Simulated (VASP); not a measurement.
Zn14SnO16 (a cell with a defect), 31 atoms in the cell. The cell holds a defect, 31 atoms: a = 6.560 Å, b = 6.560 Å, c = 10.588 Å, α = 90.00°, β = 90.00°, γ = 120.00°. 

| Quantity | Value |
| --- | --- |
| Program | VASP 6.6.1 |
| Task | single point |
| Functional | r2SCAN |
| Potentials or basis | VASP PAW PBE potentials, release 64 (Sn_d, Zn, O) |
| Cutoff | 580 eV |
| k mesh | 1 × 1 × 1, shifted |
| Occupations | fermi-dirac, width 0.01 eV |
| Spin | no spin polarisation |
| Dipole correction | no |
| Further INCAR settings | LREAL = Auto; ALGO = Normal; EDIFF = 1e-06; NBANDS = 160 |

Potentials or basis: VASP PAW PBE potentials, release 64 (Sn_d, Zn, O).

Run with:

```console
$ cat potpaw_PBE.64/Sn_d/POTCAR potpaw_PBE.64/Zn/POTCAR potpaw_PBE.64/O/POTCAR > POTCAR
$ cp INCAR.step1 INCAR
$ mpirun -np 1 vasp_std > vasp.out
$ cp INCAR.step2 INCAR
$ mpirun -np 1 vasp_std > vasp.out
```

Hardware: 1 thread of Intel Xeon 8259CL (shared host).

How long does it take, and how much memory?

It took 60 min on 1 thread of Intel Xeon 8259CL, with other jobs on the host, peak memory 0.76 GiB. Counts: k points 6.
